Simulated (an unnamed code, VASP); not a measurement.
# Two plane-wave programs on SnTe

```
CELL_PARAMETERS angstrom
0.00000 3.11715 3.11715
3.11715 0.00000 3.11715
3.11715 3.11715 0.00000
ATOMIC_POSITIONS crystal
Sn 0.00000 0.00000 0.00000
Te 0.50000 0.50000 0.50000
```

Alike in both runs: task single point; functional HSE06; k mesh 4 × 4 × 4; occupations fermi-dirac, width 0.05 eV; no spin polarisation.

```csv
,VASP,unnamed code
version,VASP 6.6.1,unnamed-code development build
potentials or method,"VASP PAW PBE potentials, release 64 (Sn_d, Te), cutoff 400 eV","plane waves, PAW datasets (generated soft set 1)"
valence electrons in the cell,20,30
```

VASP gave:

```
gap on the k mesh at the Fermi level (eV) : 0.17
```

Task: Estimate the unnamed code's values.

Result: gap on the k mesh at the Fermi level (eV): 0.09.

VASP's potentials hold 20 valence electrons a cell and the unnamed code's 30, so a difference there can come from the potentials and not from the codes. The unnamed code's warnings: stress exchange threshold loose, stress scf threshold loose.

The k mesh is coarse, so the values compare programs but aren't converged. Spin-orbit coupling is off throughout.

The command was `mpirun -np 1 vasp_std > vasp.out`.
